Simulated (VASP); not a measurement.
# TiNi (Pm-3m) in VASP: notebook

Runs on TiNi. Level: r2SCAN. Tasks: single point, relaxation of cell and atoms.

All numbers are computed with VASP 6.6.1; they aren't measurements. Logs are shortened: lines on timing, memory, paths and dates and some standing lists are left out, and cuts for length are marked.

## 1. The cell of the first run

It takes space group Pm-3m (No. 221, cubic). The conventional cell has a = 2.996 Å, b = 2.996 Å, c = 2.996 Å, α = 90.00°, β = 90.00°, γ = 90.00°. Within 3.4 Å of Ti (site symmetry m-3m) lie 8 Ni at 2.59 Å and 6 Ti at 3.00 Å. Within 3.4 Å of Ni (site symmetry m-3m) lie 8 Ti at 2.59 Å and 6 Ni at 3.00 Å.

## 2. Single point, r2SCAN, collinear spin, ferromagnetic start

POSCAR reads:

```
TiNi
1.0
    2.9956661875      0.0000000000      0.0000000000
    0.0000000000      2.9956661875      0.0000000000
    0.0000000000      0.0000000000      2.9956661875
Ti Ni
1 1
Direct
    0.5000000000      0.5000000000      0.5000000000
    0.0000000000      0.0000000000      0.0000000000
```

INCAR.step1 reads:

```
PREC = Accurate ; ENCUT = 660
ISMEAR = 1 ; SIGMA = 0.1
LREAL = False ; LASPH = True
NELM = 200 ; ISPIN = 2
MAGMOM = 0 1.5 ; LMAXMIX = 4
NBANDS = 22 ; GGA = PE
ALGO = Normal ; EDIFF = 1E-5
LWAVE = True ; LCHARG = False
GGA_COMPAT = False
```

INCAR.step2 reads:

```
PREC = Accurate ; ENCUT = 660
EDIFF = 1E-6 ; ISMEAR = 1
SIGMA = 0.1 ; LREAL = False
LASPH = True ; NELM = 200
ALGO = Normal ; ISIF = 2
LWAVE = False ; LCHARG = False
ISPIN = 2 ; MAGMOM = 0 1.5
LORBIT = 11 ; LMAXMIX = 4
METAGGA = R2SCAN ; LMIXTAU = True
NBANDS = 22 ; ISTART = 1
GGA_COMPAT = False
```

KPOINTS reads:

```
Automatic mesh
0
Gamma
  8 8 8
```

Potentials or basis: VASP PAW PBE potentials, release 64 (Ti_sv, Ni).

Command:

```
> cat potpaw_PBE.64/Ti_sv/POTCAR potpaw_PBE.64/Ni/POTCAR > POTCAR
> cp INCAR.step1 INCAR
> mpirun -np 1 vasp_std > vasp.out
> cp INCAR.step2 INCAR
> mpirun -np 1 vasp_std > vasp.out
```

OUTCAR:

```text
PREC = Accurate
   ENCUT = 660
   EDIFF = 1E-6
   ISMEAR = 1
   LREAL = False
   LASPH = True
   NELM = 200
   ISIF = 2
   ISPIN = 2
   LORBIT = 11
   METAGGA = R2SCAN
   ISTART = 1

 ion  position               nearest neighbor table
   1  0.500  0.500  0.500-   2 2.59   2 2.59   2 2.59   2 2.59   2 2.59   2 2.59   2 2.59   2 2.59

   2  0.000  0.000  0.000-   1 2.59   1 2.59   1 2.59   1 2.59   1 2.59   1 2.59   1 2.59   1 2.59

  LATTYP: Found a simple cubic cell.
 ALAT       =     2.9956661875

  Lattice vectors:

 A1 = (   2.9956661875,   0.0000000000,   0.0000000000)
 A2 = (   0.0000000000,   2.9956661875,   0.0000000000)
 A3 = (   0.0000000000,   0.0000000000,   2.9956661875)

Analysis of symmetry for initial positions (statically):
=====================================================================
 Subroutine PRICEL returns:
 Original cell was already a primitive cell.

 Routine SETGRP: Setting up the symmetry group for a
 simple cubic supercell.

 Subroutine GETGRP returns: Found 48 space group operations
 (whereof 48 operations were pure point group operations)
 out of a pool of 48 trial point group operations.

The static configuration has the point symmetry O_h .

Analysis of symmetry for dynamics (positions and initial velocities):
=====================================================================
 Subroutine PRICEL returns:
 Original cell was already a primitive cell.

 Routine SETGRP: Setting up the symmetry group for a
 simple cubic supercell.

 Subroutine GETGRP returns: Found 48 space group operations
 (whereof 48 operations were pure point group operations)
 out of a pool of 48 trial point group operations.

The dynamic configuration has the point symmetry O_h .

Analysis of structural, dynamic, and magnetic symmetry:
=====================================================================
 Subroutine PRICEL returns:
 Original cell was already a primitive cell.

 Routine SETGRP: Setting up the symmetry group for a
 simple cubic supercell.

 Subroutine GETGRP returns: Found 48 space group operations
 (whereof 48 operations were pure point group operations)
 out of a pool of 48 trial point group operations.

The overall configuration has the point symmetry O_h .

 Subroutine INISYM returns: Found 48 space group operations
 (whereof 48 operations are pure point group operations),
 and found     1 'primitive' translations

----------------------------------------------------------------------------------------

                                     Primitive cell

  volume of cell :      26.8832

  direct lattice vectors                    reciprocal lattice vectors
     2.995666187  0.000000000  0.000000000     0.333815565  0.000000000  0.000000000
     0.000000000  2.995666187  0.000000000     0.000000000  0.333815565  0.000000000
     0.000000000  0.000000000  2.995666187     0.000000000  0.000000000  0.333815565

  length of vectors
     2.995666187  2.995666187  2.995666187     0.333815565  0.333815565  0.333815565

  position of ions in fractional coordinates (direct lattice)
     0.500000000  0.500000000  0.500000000
     0.000000000  0.000000000  0.000000000

  ion indices of the primitive-cell ions
   primitive index   ion index
                 1           1
                 2           2

----------------------------------------------------------------------------------------

 KPOINTS: Automatic mesh

Automatic generation of k-mesh.
 Grid dimensions read from file:
 generate k-points for:    8    8    8

 Generating k-lattice:

  Cartesian coordinates                     Fractional coordinates (reciprocal lattice)
     0.041726946  0.000000000  0.000000000     0.125000000  0.000000000  0.000000000
     0.000000000  0.041726946  0.000000000     0.000000000  0.125000000  0.000000000
     0.000000000  0.000000000  0.041726946     0.000000000  0.000000000  0.125000000

  Length of vectors
     0.041726946  0.041726946  0.041726946

  Shift w.r.t. Gamma in fractional coordinates (k-lattice)
     0.000000000  0.000000000  0.000000000

 Subroutine IBZKPT returns following result:
 ===========================================

 Found     35 irreducible k-points:

 Following reciprocal coordinates:
            Coordinates               Weight
  0.000000  0.000000  0.000000      1.000000
  0.125000  0.000000  0.000000      6.000000
  0.250000  0.000000  0.000000      6.000000
  0.375000  0.000000  0.000000      6.000000
  0.500000  0.000000  0.000000      3.000000
  0.125000  0.125000  0.000000     12.000000
[... 16 lines left out ...]
  0.375000  0.375000  0.125000     24.000000
  0.500000  0.375000  0.125000     24.000000
 [... further k-points ...]
   k-points           NKPTS =     35   k-points in BZ     NKDIM =     35   number of bands    NBANDS=     22
   number of dos      NEDOS =    301   number of ions     NIONS =      2
   total plane-waves  NPLWV =  21952
   dimension x,y,z NGX =    28 NGY =   28 NGZ =   28
   dimension x,y,z NGXF=    56 NGYF=   56 NGZF=   56
   ions per type =               1   1
   NGX,Y,Z   is equivalent  to a cutoff of  15.54, 15.54, 15.54 a.u.
   NGXF,Y,Z  is equivalent  to a cutoff of  31.08, 31.08, 31.08 a.u.
 SYSTEM =  unknown system
   PREC   = accura    normal or accurate (medium, high low for compatibility)
   ISTART =      1    job   : 0-new  1-cont  2-samecut
   ICHARG =      0    charge: 1-file 2-atom 10-const
   ISPIN  =      2    spin polarized calculation?
   LNONCOLLINEAR =      F non collinear calculations
   LSORBIT =      F    spin-orbit coupling
   LASPH  =      T    aspherical Exc in radial PAW
   ENCUT  =  660.0 eV  48.51 Ry    6.96 a.u.   6.28  6.28  6.28*2*pi/ulx,y,z
   NELM   =    200;   NELMIN=  2; NELMDL=  0     # of ELM steps
   EDIFF  = 0.1E-05   stopping-criterion for ELM
   LREAL  =      F    real-space projection
   EDIFFG = 0.1E-04   stopping-criterion for IOM
   NSW    =      0    number of steps for IOM
   IBRION =     -1    ionic relax: 0-MD 1-quasi-New 2-CG
   NFREE  =      0    steps in history (QN), initial steepest desc. (CG)
   ISIF   =      2    stress and relaxation
   ISYM   =      2    0-nonsym 1-usesym 2-fastsym
   POTIM  = 0.5000    time-step for ionic-motion
   TEBEG  =    0.0;   TEEND  =   0.0 temperature during run
   PSTRESS=    0.0 pullay stress
   NELECT =      22.0000    total number of electrons
   NUPDOWN=      -1.0000    fix difference up-down
   EMIN   =  10.00;   EMAX   =-10.00  energy-range for DOS
   EFERMI =   0.00;   METHOD = LEGACY
   ISMEAR =     1;   SIGMA  =   0.10  broadening in eV -4-tet -1-fermi 0-gaus
   EFERMI_NEDOS =   21; number of points for ismear=-14 and -15
   IALGO  =     38    algorithm
   IMIX   =      4    mixing-type and parameters
     AMIX     =   0.40;   BMIX     =  1.00
     AMIX_MAG =   1.60;   BMIX_MAG =  1.00
  volume/ion in A,a.u.               =      13.44        90.71
  Fermi-wavevector in a.u.,A,eV,Ry     =   1.531284  2.893706 31.903343  2.344830
  Thomas-Fermi vector in A             =   2.638650
   LORBIT       =     11    0 simple, 1 ext, 2 COOP (PROOUT), +10 PAW based schemes
   METAGGA = R2SCAN    functional components
   LHFCALC =     F    Hartree Fock is set to
   AEXX    =    0.0000 exact exchange contribution
   IVDW    =     0    specifies the selected vdW correction
   LEPSILON=     F    determine dielectric tensor
   LRPA    =     F    only Hartree local field effects (RPA)
 spin polarized calculation
 Methfessel and Paxton  Order N= 1 SIGMA  =   0.10
  energy-cutoff  :      660.00
  volume of cell :       26.88
 maximum number of plane-waves:      1064
 NGX is ok and might be reduce to    28

 number of electron      22.0000005 magnetization       0.0000039

 number of electron      22.0000005 magnetization      -0.0000017

 Free energy of the ion-electron system (eV)
  ---------------------------------------------------
  ext. energy  EPLUGINS =         0.00000000
  ---------------------------------------------------
  free energy    TOTEN  =       -25.57812348 eV

  energy without entropy =      -25.58141344  energy(sigma->0) =      -25.57922013

 E-fermi :   9.4252     XC(G=0): -13.5148

 val. band max:        9.3855876417   @ k =   0.3750   0.0000   0.0000
 cond. band min:       9.4455411598   @ k =   0.3750   0.3750   0.0000
 fundamental gap:      0.0599535182
 Fermi energy:         9.4251730974

 spin component 1

 k-point     1 :       0.0000    0.0000    0.0000
  band No.  band energies     occupation
      1     -50.1608      1.00000
      2     -25.2088      1.00000
      3     -25.2088      1.00000
      4     -25.2088      1.00000
      5       1.2586      1.00000
      6       5.4846      1.00000
[... 14 lines left out ...]
     21      29.0717      0.00000
     22      31.3772      0.00000

 k-point     2 :       0.1250    0.0000    0.0000
  band No.  band energies     occupation
      1     -50.1562      1.00000
      2     -25.2531      1.00000
      3     -25.2054      1.00000
      4     -25.2054      1.00000
      5       1.5728      1.00000
      6       5.6033      1.00000
[... 14 lines left out ...]
     21      30.1450      0.00000
     22      30.5102      0.00000

 k-point     3 :       0.2500    0.0000    0.0000
  band No.  band energies     occupation
      1     -50.1452      1.00000
      2     -25.3588      1.00000
      3     -25.1971      1.00000
      4     -25.1971      1.00000
      5       2.4669      1.00000
      6       5.8531      1.00000
[... 14 lines left out ...]
     21      29.3230      0.00000
     22      30.5232      0.00000
[... 476 lines left out ...]
 k-point    23 :       0.3750    0.3750    0.1250
  band No.  band energies     occupation
      1     -50.1050      1.00000
      2     -25.4241      1.00000
      3     -25.4187      1.00000
      4     -25.2061      1.00000
      5       5.0225      1.00000
      6       5.8147      1.00000
[... 14 lines left out ...]
     21      26.4446      0.00000
     22      29.7346      0.00000

 k-point    24 :       0.5000    0.3750    0.1250
  band No.  band energies     occupation
      1     -50.1007      1.00000
      2     -25.4613      1.00000
      3     -25.4153      1.00000
      4     -25.2020      1.00000
      5       5.1165      1.00000
      6       5.7074      1.00000
[... 14 lines left out ...]
     21      26.0426      0.00000
     22      30.4062      0.00000

 [... further k-points ...]

 spin component 2

 k-point     1 :       0.0000    0.0000    0.0000
  band No.  band energies     occupation
      1     -50.1608      1.00000
      2     -25.2088      1.00000
      3     -25.2088      1.00000
      4     -25.2088      1.00000
      5       1.2587      1.00000
      6       5.4846      1.00000
[... 14 lines left out ...]
     21      29.0717      0.00000
     22      31.3772      0.00000

 k-point     2 :       0.1250    0.0000    0.0000
  band No.  band energies     occupation
      1     -50.1562      1.00000
      2     -25.2531      1.00000
      3     -25.2054      1.00000
      4     -25.2054      1.00000
      5       1.5728      1.00000
      6       5.6033      1.00000
[... 14 lines left out ...]
     21      30.1450      0.00000
     22      30.5102      0.00000

 k-point     3 :       0.2500    0.0000    0.0000
  band No.  band energies     occupation
      1     -50.1452      1.00000
      2     -25.3588      1.00000
      3     -25.1971      1.00000
      4     -25.1971      1.00000
      5       2.4669      1.00000
      6       5.8531      1.00000
[... 14 lines left out ...]
     21      29.3230      0.00000
     22      30.5232      0.00000
[... 476 lines left out ...]
 k-point    23 :       0.3750    0.3750    0.1250
  band No.  band energies     occupation
      1     -50.1050      1.00000
      2     -25.4241      1.00000
      3     -25.4187      1.00000
      4     -25.2061      1.00000
      5       5.0225      1.00000
      6       5.8147      1.00000
[... 14 lines left out ...]
     21      26.4446      0.00000
     22      29.7346      0.00000

 k-point    24 :       0.5000    0.3750    0.1250
  band No.  band energies     occupation
      1     -50.1007      1.00000
      2     -25.4613      1.00000
      3     -25.4153      1.00000
      4     -25.2020      1.00000
      5       5.1165      1.00000
      6       5.7074      1.00000
[... 14 lines left out ...]
     21      26.0426      0.00000
     22      30.4062      0.00000

 [... further k-points ...]

------------------------ aborting loop because EDIFF is reached ----------------------------------------

  FORCE on cell =-STRESS in cart. coord.  units (eV):
  Direction    XX          YY          ZZ          XY          YZ          ZX
  --------------------------------------------------------------------------------------
  -------------------------------------------------------------------------------------
  Total       -0.1073875     -0.1073875     -0.1073875      0.0000000      0.0000000     -0.0000000
  in kB       -6.4000582     -6.4000582     -6.4000582      0.0000000      0.0000000     -0.0000000
  external PRESSURE =      -6.4000582 kB  Pullay stress =       0.0000000 kB

 VOLUME and BASIS-vectors are now :
 -----------------------------------------------------------------------------
  energy-cutoff  :      660.00
  volume of cell :       26.88
      direct lattice vectors                 reciprocal lattice vectors
     2.995666187  0.000000000  0.000000000     0.333815565  0.000000000  0.000000000
     0.000000000  2.995666187  0.000000000     0.000000000  0.333815565  0.000000000
     0.000000000  0.000000000  2.995666187     0.000000000  0.000000000  0.333815565

 POSITION                                       TOTAL-FORCE (eV/Angst)
 -----------------------------------------------------------------------------------
      1.49783      1.49783      1.49783         0.000000      0.000000      0.000000
      0.00000      0.00000      0.00000         0.000000      0.000000      0.000000
 -----------------------------------------------------------------------------------
    total drift:                                0.000000      0.000000      0.000000

  FREE ENERGIE OF THE ION-ELECTRON SYSTEM (eV)
  ---------------------------------------------------
  free  energy   TOTEN  =       -25.5781234803 eV

  energy  without entropy=      -25.5814134351  energy(sigma->0) =      -25.57922013

 total charge

# of ion       s       p       d       tot
------------------------------------------
    1        2.238   6.174   1.786  10.198
    2        0.599   0.507   8.334   9.440
--------------------------------------------------
tot          2.837   6.681  10.120  19.638

 magnetization (x)

# of ion       s       p       d       tot
------------------------------------------
    1        0.000  -0.000   0.000   0.000
    2       -0.000   0.000   0.000   0.000
--------------------------------------------------
tot          0.000   0.000   0.000   0.000
```

Wall time 6.1 min (1 thread of Oxide Virtual Turin-like, shared host); peak memory 0.18 GiB.

Results:

| Quantity | Value |
| --- | --- |
| Free energy | -25.5781 eV |
| Pressure | -0.6 GPa |
| Band gap on the k mesh | zero (filled and empty bands overlap) |
| Net moment | 0.00 μB per cell |
| Valence electrons inside the program's atomic spheres | Ti 10.20; Ni 9.44 |

Caveat: the moments typed at the start vanished in this run; the PAW data sets were made with another functional, which shifts forces and pressure a little.

## 3. Relaxation of cell and atoms, r2SCAN, collinear spin, ferromagnetic start

This run uses another cell than the first one, of 13.34 Å³/atom.

POSCAR reads:

```
TiNi
1.0
    2.9880700000      0.0000000000      0.0000000000
    0.0000000000      2.9880700000      0.0000000000
    0.0000000000      0.0000000000      2.9880700000
Ti Ni
1 1
Direct
    0.5000000000      0.5000000000      0.5000000000
    0.0000000000      0.0000000000      0.0000000000
```

INCAR.step1 reads:

```
PREC = Accurate
ENCUT = 660
ISMEAR = 1
SIGMA = 0.1
LREAL = F
LASPH = T
NELM = 200
ISPIN = 2
MAGMOM = 0 1.5
LMAXMIX = 4
GGA = PE
ALGO = Normal
EDIFF = 1E-5
LWAVE = T
LCHARG = F
GGA_COMPAT = F
IBRION = 2
ISIF = 3
EDIFFG = -0.005
NELMIN = 4
NSW = 100
```

INCAR.step2 reads:

```
PREC = Accurate
ENCUT = 660
EDIFF = 1E-7
ISMEAR = 1
SIGMA = 0.1
LREAL = F
LASPH = T
NELM = 200
ALGO = Normal
ISIF = 3
LWAVE = F
LCHARG = F
ISPIN = 2
MAGMOM = 0 1.5
LORBIT = 11
LMAXMIX = 4
METAGGA = R2SCAN
LMIXTAU = T
IBRION = 2
NSW = 80
EDIFFG = -0.03
ISTART = 1
GGA_COMPAT = F
NELMIN = 4
```

KPOINTS reads:

```
regular mesh
0
Gamma
  8 8 8
```

Potentials or basis: VASP PAW PBE potentials, release 64 (Ti_sv, Ni).

Command:

```
> cat potpaw_PBE.64/Ti_sv/POTCAR potpaw_PBE.64/Ni/POTCAR > POTCAR
> cp INCAR.step1 INCAR
> mpirun -np 1 vasp_std > vasp.out
> cp INCAR.step2 INCAR
> mpirun -np 1 vasp_std > vasp.out
```

It took 19 min on 1 thread of Oxide Virtual Turin-like, shared host; peak memory 0.18 GiB.

Results (log left out):

| Quantity | Value |
| --- | --- |
| Free energy | -25.5782 eV |
| Relaxed volume | 13.39 Å³/atom |
| Relaxed cell | a = 2.992 Å, b = 2.992 Å, c = 2.992 Å, α = 90.00°, β = 90.00°, γ = 90.00° |
| Space group after relaxing (to 0.1 Å) | Pm-3m (No. 221) |
| Energy gained by relaxing | 0.1 meV/atom |
| Ionic steps | 3 |
| Pressure after relaxing | 0.0 GPa |
| Band gap on the k mesh | zero (filled and empty bands overlap) |
| Net moment | 0.00 μB per cell |
| Valence electrons inside the program's atomic spheres | Ti 10.20; Ni 9.45 |

The path:
| step | energy change (eV) | largest force (eV/Å) | pressure (GPa) | volume (Å³) |
| --- | --- | --- | --- | --- |
| 1 | 0.0000 | 0.0000 | 0.72 | 26.68 |
| 2 | 0.0001 | 0.0000 | -0.77 | 26.91 |
| 3 | -0.0002 | 0.0000 | 0.01 | 26.79 |

Final structure:
```yaml
crystal:
  lattice:
    - [2.99205, 0.00000, 0.00000]
    - [0.00000, 2.99205, 0.00000]
    - [0.00000, 0.00000, 2.99205]
  atoms:
    - { symbol: Ti, position: [0.50000, 0.50000, 0.50000] }
    - { symbol: Ni, position: [0.00000, 0.00000, 0.00000] }
```

Levels at points of the mesh, in eV from the Fermi level:
Spin up:
```csv
k point,band 8,band 9,band 10,band 11,band 12,band 13,band 14,band 15
"(0.00, 0.00, 0.00)",-1.98,-1.98,-1.98,0.60,0.60,2.74,2.74,2.74
"(0.50, 0.00, 0.00)",-2.10,-2.10,-1.67,-0.61,-0.56,0.74,0.74,2.38
"(0.50, 0.50, 0.00)",-2.77,-1.24,-0.67,0.39,0.39,1.08,2.42,2.42
"(0.50, 0.50, 0.50)",-2.23,-2.23,-2.23,-1.21,-1.21,3.37,3.37,6.67
```
Spin down:
| k point | band 9 | band 10 | band 11 | band 12 | band 13 | band 14 |
| --- | --- | --- | --- | --- | --- | --- |
| (0.00, 0.00, 0.00) | -1.98 | -1.98 | 0.60 | 0.60 | 2.74 | 2.74 |
| (0.50, 0.00, 0.00) | -2.10 | -1.67 | -0.61 | -0.56 | 0.74 | 0.74 |
| (0.50, 0.50, 0.00) | -1.24 | -0.67 | 0.39 | 0.39 | 1.08 | 2.42 |
| (0.50, 0.50, 0.50) | -2.23 | -2.23 | -1.21 | -1.21 | 3.37 | 3.37 |

Caveat: the moments typed at the start vanished in this run; the PAW data sets were made with another functional, which shifts forces and pressure a little.

The gap in the log of VASP goes by the Fermi energy; the results here count the filled bands.